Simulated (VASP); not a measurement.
# Ge (P6_3/mmc) in VASP: notebook

Runs on Ge. Level: r2SCAN. Tasks: single point.

All numbers are computed with VASP 6.6.1; they aren't measurements. Logs are shortened: lines on timing, memory, paths and dates and some standing lists are left out, and cuts for length are marked.

### 1 The cell of the first run

The structure is hexagonal, space group P6_3/mmc (No. 194). The conventional cell has a = 3.860 Å, b = 3.860 Å, c = 6.372 Å, α = 90.00°, β = 90.00°, γ = 120.00°. Within 3.1 Å of Ge (site symmetry 3m) lie 4 Ge at 2.37 to 2.38 Å.

This isn't the form of Ge at room conditions, which is diamond.

### 2 Single point, r2SCAN

The input, POSCAR:

```
Ge
1.0
    3.8596268470      0.0000000000      0.0000000000
   -1.9298134235      3.3425348699      0.0000000000
    0.0000000000      0.0000000000      6.3716294040
Ge
4
Direct
    0.6666666667      0.3333333333      0.0629010000
    0.3333333333      0.6666666667      0.5629010000
    0.6666666667      0.3333333333      0.4370990000
    0.3333333333      0.6666666667      0.9370990000
```

The input, INCAR.step1:

```
SYSTEM = Ge
ALGO = Normal
EDIFF = 1E-4
ENCUT = 520
GGA = PE
ISMEAR = 1
LASPH = .TRUE.
LCHARG = .FALSE.
LREAL = .FALSE.
LWAVE = .TRUE.
NBANDS = 36
NELM = 60
PREC = Accurate
SIGMA = 0.0558
```

The input, INCAR.step2:

```
SYSTEM = Ge
ALGO = Normal
EDIFF = 1E-7
ENCUT = 520
ISIF = 2
ISMEAR = 1
ISTART = 1
LASPH = .TRUE.
LCHARG = .FALSE.
LMIXTAU = .TRUE.
LREAL = .FALSE.
LWAVE = .FALSE.
METAGGA = R2SCAN
NBANDS = 36
NELM = 60
PREC = Accurate
SIGMA = 0.0558
```

The input, KPOINTS:

```
k-points
0
G
  7 7 4
  0 0 0
```

Potentials or basis: VASP PAW PBE potentials, release 64 (Ge_d).

Command:

```bash
> cat potpaw_PBE.64/Ge_d/POTCAR > POTCAR
> cp INCAR.step1 INCAR
> mpirun -np 1 vasp_std > vasp.out
> cp INCAR.step2 INCAR
> mpirun -np 1 vasp_std > vasp.out
```

OUTCAR:

```text
SYSTEM = Ge
   EDIFF = 1E-7
   ENCUT = 520
   ISIF = 2
   ISMEAR = 1
   ISTART = 1
   LASPH = .TRUE.
   LREAL = .FALSE.
   METAGGA = R2SCAN
   NELM = 60
   PREC = Accurate

 ion  position               nearest neighbor table
   1  0.667  0.333  0.063-   4 2.37   4 2.37   4 2.37   3 2.38
   2  0.333  0.667  0.563-   3 2.37   3 2.37   3 2.37   4 2.38
   3  0.667  0.333  0.437-   2 2.37   2 2.37   2 2.37   1 2.38
   4  0.333  0.667  0.937-   1 2.37   1 2.37   1 2.37   2 2.38

  LATTYP: Found a hexagonal cell.
 ALAT       =     3.8596268470
 C/A-ratio  =     1.6508407824

  Lattice vectors:

 A1 = (   3.8596268470,   0.0000000000,   0.0000000000)
 A2 = (  -1.9298134235,   3.3425348699,   0.0000000000)
 A3 = (   0.0000000000,   0.0000000000,   6.3716294040)

Analysis of symmetry for initial positions (statically):
=====================================================================
 Subroutine PRICEL returns:
 Original cell was already a primitive cell.

 Routine SETGRP: Setting up the symmetry group for a
 hexagonal supercell.

 Subroutine GETGRP returns: Found 24 space group operations
 (whereof 12 operations were pure point group operations)
 out of a pool of 24 trial point group operations.

The static configuration has the point symmetry D_3d.
 The point group associated with its full space group is D_6h.

Analysis of symmetry for dynamics (positions and initial velocities):
=====================================================================
 Subroutine PRICEL returns:
 Original cell was already a primitive cell.

 Routine SETGRP: Setting up the symmetry group for a
 hexagonal supercell.

 Subroutine GETGRP returns: Found 24 space group operations
 (whereof 12 operations were pure point group operations)
 out of a pool of 24 trial point group operations.

The dynamic configuration has the point symmetry D_3d.
 The point group associated with its full space group is D_6h.

 Subroutine INISYM returns: Found 24 space group operations
 (whereof 12 operations are pure point group operations),
 and found     1 'primitive' translations

----------------------------------------------------------------------------------------

                                     Primitive cell

  volume of cell :      82.2000

  direct lattice vectors                    reciprocal lattice vectors
     3.859626847  0.000000000  0.000000000     0.259092404  0.149587071  0.000000000
[... 88 lines left out ...]
   NELM   =     60;   NELMIN=  2; NELMDL=  0     # of ELM steps
   EDIFF  = 0.1E-06   stopping-criterion for ELM
   LREAL  =      F    real-space projection
   EDIFFG = 0.1E-05   stopping-criterion for IOM
   NSW    =      0    number of steps for IOM
   IBRION =     -1    ionic relax: 0-MD 1-quasi-New 2-CG
   NFREE  =      0    steps in history (QN), initial steepest desc. (CG)
   ISIF   =      2    stress and relaxation
   ISYM   =      2    0-nonsym 1-usesym 2-fastsym
   POTIM  = 0.5000    time-step for ionic-motion
   TEBEG  =    0.0;   TEEND  =   0.0 temperature during run
   PSTRESS=    0.0 pullay stress
   NELECT =      56.0000    total number of electrons
   NUPDOWN=      -1.0000    fix difference up-down
   EMIN   =  10.00;   EMAX   =-10.00  energy-range for DOS
   EFERMI =   0.00;   METHOD = LEGACY
   ISMEAR =     1;   SIGMA  =   0.06  broadening in eV -4-tet -1-fermi 0-gaus
   EFERMI_NEDOS =   21; number of points for ismear=-14 and -15
   IALGO  =     38    algorithm
   IMIX   =      4    mixing-type and parameters
     AMIX     =   0.40;   BMIX     =  1.00
     AMIX_MAG =   1.60;   BMIX_MAG =  1.00
  volume/ion in A,a.u.               =      20.55       138.68
  Fermi-wavevector in a.u.,A,eV,Ry     =   1.440501  2.722152 28.232678  2.075043
  Thomas-Fermi vector in A             =   2.559238
   LORBIT       =      0    0 simple, 1 ext, 2 COOP (PROOUT), +10 PAW based schemes
   METAGGA = R2SCAN    functional components
   LHFCALC =     F    Hartree Fock is set to
   AEXX    =    0.0000 exact exchange contribution
   IVDW    =     0    specifies the selected vdW correction
   LEPSILON=     F    determine dielectric tensor
   LRPA    =     F    only Hartree local field effects (RPA)
 non-spin polarized calculation
 Methfessel and Paxton  Order N= 1 SIGMA  =   0.06
  energy-cutoff  :      520.00
  volume of cell :       82.20
 maximum number of plane-waves:      2237
 NGX is ok and might be reduce to    30

 number of electron      55.9999963 magnetization

 Free energy of the ion-electron system (eV)
  ---------------------------------------------------
  ext. energy  EPLUGINS =         0.00000000
  ---------------------------------------------------
  free energy    TOTEN  =       -55.14956287 eV

  energy without entropy =      -55.14959588  energy(sigma->0) =      -55.14957387

 E-fermi :   6.0685     XC(G=0): -11.3300

 val. band max:        6.0216024679   @ k =   0.0000   0.0000   0.0000
 cond. band min:       6.3724010657   @ k =   0.0000   0.0000   0.0000
 fundamental gap:      0.3507985978
 Fermi energy:         6.0685310006

 k-point     1 :       0.0000    0.0000    0.0000
  band No.  band energies     occupation
      1     -19.9063      2.00000
      2     -19.9063      2.00000
      3     -19.8559      2.00000
      4     -19.8529      2.00000
      5     -19.8529      2.00000
      6     -19.8398      2.00000
[... 925 lines left out ...]
     35      12.7310      0.00000
     36      12.7310      0.00000

------------------------ aborting loop because EDIFF is reached ----------------------------------------

  FORCE on cell =-STRESS in cart. coord.  units (eV):
  Direction    XX          YY          ZZ          XY          YZ          ZX
  --------------------------------------------------------------------------------------
  -------------------------------------------------------------------------------------
  Total        4.9500044      4.9500044      4.9673960      0.0000000      0.0000000      0.0000000
  in kB       96.4815782     96.4815765     96.8205613      0.0000000      0.0000000      0.0000000
  external PRESSURE =      96.5945720 kB  Pullay stress =       0.0000000 kB

 VOLUME and BASIS-vectors are now :
 -----------------------------------------------------------------------------
  energy-cutoff  :      520.00
  volume of cell :       82.20
      direct lattice vectors                 reciprocal lattice vectors
     3.859626847  0.000000000  0.000000000     0.259092404  0.149587071  0.000000000
    -1.929813423  3.342534870  0.000000000     0.000000000  0.299174141  0.000000000
     0.000000000  0.000000000  6.371629404     0.000000000  0.000000000  0.156945726

 POSITION                                       TOTAL-FORCE (eV/Angst)
 -----------------------------------------------------------------------------------
      1.92981      1.11418      0.40078         0.000000      0.000000      0.057043
     -0.00000      2.22836      3.58660        -0.000000      0.000000      0.057043
      1.92981      1.11418      2.78503         0.000000     -0.000000     -0.057043
     -0.00000      2.22836      5.97085        -0.000000      0.000000     -0.057043
 -----------------------------------------------------------------------------------
    total drift:                                0.000000     -0.000000      0.000000

  FREE ENERGIE OF THE ION-ELECTRON SYSTEM (eV)
  ---------------------------------------------------
  free  energy   TOTEN  =       -55.1495628678 eV

  energy  without entropy=      -55.1495958805  energy(sigma->0) =      -55.14957387
```

OUTCAR.step1:

```text
SYSTEM = Ge
   EDIFF = 1E-4
   ENCUT = 520
   GGA = PE
   ISMEAR = 1
   LASPH = .TRUE.
   LREAL = .FALSE.
   NELM = 60
[... 1163 lines left out ...]
     -0.00000      2.22836      3.58660        -0.000000      0.000000      0.050557
      1.92981      1.11418      2.78503         0.000000     -0.000000     -0.050557
     -0.00000      2.22836      5.97085         0.000000      0.000000     -0.050557
 -----------------------------------------------------------------------------------
    total drift:                                0.000000     -0.000000      0.000000

  FREE ENERGIE OF THE ION-ELECTRON SYSTEM (eV)
  ---------------------------------------------------
  free  energy   TOTEN  =       -17.5335177151 eV

  energy  without entropy=      -17.5334705055  energy(sigma->0) =      -17.53350198
```

Wall time 2.7 min (1 thread of Intel Xeon Platinum 8488C (Sapphire Rapids), shared host); peak memory 0.23 GiB.

What came out:

| Quantity | Value |
| --- | --- |
| Free energy | -55.1496 eV |
| Pressure | 9.7 GPa |
| Largest force | 0.057 eV/Å |
| Band gap on the k mesh | 0.35 eV |

Forces on the atoms (eV/Å):
```
Ge   0.000  0.000  0.057
Ge   0.000  0.000  0.057
Ge   0.000  0.000 -0.057
Ge   0.000  0.000 -0.057
```

Caveat: the cell stands under pressure; the PAW data sets were made with another functional, which shifts forces and pressure a little. A k mesh can miss the band edges.

### 3 Single point, r2SCAN

This run uses another cell than the first one, of 21.12 Å³/atom.

The input, POSCAR:

```
Ge
1.0
    3.8950382457      0.0000000000      0.0000000000
   -1.9475191228      3.3732020404      0.0000000000
    0.0000000000      0.0000000000      6.4300879850
Ge
4
Direct
    0.6666666667      0.3333333333      0.0629010000
    0.3333333333      0.6666666667      0.5629010000
    0.6666666667      0.3333333333      0.4370990000
    0.3333333333      0.6666666667      0.9370990000
```

The input, INCAR.step1:

```
SYSTEM = Ge
ALGO = Normal
EDIFF = 1E-4
ENCUT = 520
GGA = PE
ISMEAR = 1
LASPH = .True.
LCHARG = .False.
LREAL = .False.
LWAVE = .True.
NBANDS = 36
NELM = 80
PREC = Accurate
SIGMA = 0.0443
```

The input, INCAR.step2:

```
SYSTEM = Ge
ALGO = Normal
EDIFF = 1E-6
ENCUT = 520
ISIF = 2
ISMEAR = 1
ISTART = 1
LASPH = .True.
LCHARG = .False.
LMIXTAU = .True.
LREAL = .False.
LWAVE = .False.
METAGGA = R2SCAN
NBANDS = 36
NELM = 80
PREC = Accurate
SIGMA = 0.0443
```

The input, KPOINTS:

```
k-points
0
Gamma
  7 7 4
  0 0 0
```

Potentials or basis: VASP PAW PBE potentials, release 64 (Ge_d).

Command:

```bash
> cat potpaw_PBE.64/Ge_d/POTCAR > POTCAR
> cp INCAR.step1 INCAR
> mpirun -np 1 vasp_std > vasp.out
> cp INCAR.step2 INCAR
> mpirun -np 1 vasp_std > vasp.out
```

It took 2.2 min on 1 thread of Intel Xeon Platinum 8488C (Sapphire Rapids), shared host; peak memory 0.23 GiB.

Results (log left out):

```
Free energy            : -55.2667 eV
Pressure               : 6.7 GPa
Largest force          : 0.047 eV/Å
Band gap on the k mesh : 0.27 eV
```

Forces in eV/Å, atoms in the order of the input:
```
Ge   0.000  0.000  0.047
Ge   0.000  0.000  0.047
Ge   0.000  0.000 -0.047
Ge   0.000  0.000 -0.047
```

Levels at points of the mesh, in eV from the valence-band top:
```
           k point  band 25  band 26  band 27  band 28  band 29  band 30  band 31  band 32
(0.00, 0.00, 0.00)    -1.85    -0.33     0.00     0.00     0.27     0.99     2.26     2.26
(0.00, 0.00, 0.50)    -1.13    -1.13    -1.13    -1.13     1.11     1.11     3.50     3.50
```

Caveat: the cell stands under pressure; the PAW data sets were made with another functional, which shifts forces and pressure a little. A k mesh can miss the band edges.

[end of part 1 of 2]
